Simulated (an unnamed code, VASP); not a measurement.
Two plane-wave programs on Si3C2

File INCAR:

```
SYSTEM = Si3C2
ALGO     = Normal         ! electronic algorithm
EDIFF    = 1E-6           ! SCF threshold, eV
ENCUT    = 520            ! plane-wave cutoff, eV
GGA      = PE             ! functional
ISIF     = 2              ! what is computed and relaxed
ISMEAR   = 0              ! smearing method
ISPIN    = 2              ! spin polarisation
LASPH    = .TRUE.         ! aspherical terms in the spheres
LCHARG   = .FALSE.        ! write CHGCAR
LORBIT   = 11             ! projections on sites
LREAL    = .FALSE.        ! projectors in reciprocal space
LWAVE    = .FALSE.        ! write WAVECAR
MAGMOM   = 0 0 0 0 0 0 1 1 1 1 ! initial moments
NBANDS   = 35             ! bands
NELM     = 150            ! most SCF steps
PREC     = Accurate       ! precision mode
SIGMA    = 0.1            ! smearing width, eV
```

KPOINTS

```
k-points
0
G
  6 6 1
  0 0 0
```

Contents of POSCAR:

```
Si3C2
1.0
    3.0987734086      0.0000000000      0.0000000000
   -1.5493867043      2.6836164924      0.0000000000
    0.0000000000      0.0000000000     16.3816035206
Si C
6 4
Direct
    0.3333333333      0.6666666667      0.2500000000
    0.3333333333      0.6666666667      0.5808264937
    0.3333333333      0.6666666667      0.9191735063
    0.6666666667      0.3333333333      0.0808264937
    0.6666666667      0.3333333333      0.4191735063
    0.6666666667      0.3333333333      0.7500000000
    0.3333333333      0.6666666667      0.0833830195
    0.3333333333      0.6666666667      0.4166169805
    0.6666666667      0.3333333333      0.5833830195
    0.6666666667      0.3333333333      0.9166169805
```

Input for the unnamed code:

```yaml
crystal:
  lattice:
    - [3.0987734086, 0.0, 0.0]
    - [-1.5493867043, 2.6836164924, 0.0]
    - [0.0, 0.0, 16.3816035206]
  atoms:
    - { symbol: Si, position: [0.3333333333, 0.6666666667, 0.25] }
    - { symbol: Si, position: [0.3333333333, 0.6666666667, 0.5808264937] }
    - { symbol: Si, position: [0.3333333333, 0.6666666667, 0.9191735063] }
    - { symbol: Si, position: [0.6666666667, 0.3333333333, 0.0808264937] }
    - { symbol: Si, position: [0.6666666667, 0.3333333333, 0.4191735063] }
    - { symbol: Si, position: [0.6666666667, 0.3333333333, 0.75] }
    - { symbol: C, position: [0.3333333333, 0.6666666667, 0.0833830195], spin: 1.0 }
    - { symbol: C, position: [0.3333333333, 0.6666666667, 0.4166169805], spin: 1.0 }
    - { symbol: C, position: [0.6666666667, 0.3333333333, 0.5833830195], spin: 1.0 }
    - { symbol: C, position: [0.6666666667, 0.3333333333, 0.9166169805], spin: 1.0 }
basis:
  ecutwfc: 420
kpoints:
  mp_grid: { grid: [6, 6, 1] }
hamiltonian:
  xc: pbe
scf:
  occupations: { method: gaussian, width: 0.1 }
  lower_state_search: "off"
output:
  forces: true
  stress: true
  eigenvalues: true
  populations: true
magnetization:
  spin_polarized: true
```

Alike in both runs: task single point; functional PBE; k mesh 6 × 6 × 1; occupations gaussian, width 0.1 eV; collinear spin.

|  | VASP | unnamed code |
| --- | --- | --- |
| version | VASP 6.6.1 | unnamed code |
| potentials or method | VASP PAW PBE potentials, release 64 (Si, C) | scalar-relativistic, plane waves, PAW |
| plane-wave cutoff (eV) | 520 | 420 |
| valence electrons in the cell | 40 | 40 |

```csv
,VASP,unnamed code,unnamed code less VASP
gap on the k mesh at the Fermi level (eV),none,none,-
pressure (GPa),-0.1,0.0,+0.09
"traceless stress, the component that is largest in VASP (GPa)",0.10,0.02,-0.073
net moment per atom (μB),0.00,0.00,0.000
```

A gap of «none» marks a metal or a gap that the smearing closes. The unnamed code's warnings: filled band counts differ across k points, seeded moment not kept.

The k mesh is coarse, so the values compare programs but aren't converged.

How long it took:

|  | unnamed code | VASP |
| --- | --- | --- |
| wall time | 12 s | not given |
| run on | 1 thread | 1 core |
| processor | Intel Xeon at 2.7 GHz | Intel Xeon 6975P-C (Granite Rapids) |
| launch command | `dft run input.yaml --threads 1 --pin off --max-ram 2560MiB --backend cpu --events-out ev --progress --plain --runs-dir out` | `mpirun -np 1 vasp_std > vasp.out` |

Each run was timed once on a host shared with other jobs, which can slow it. A time includes anything else that the run computed. The unnamed code was a development build.
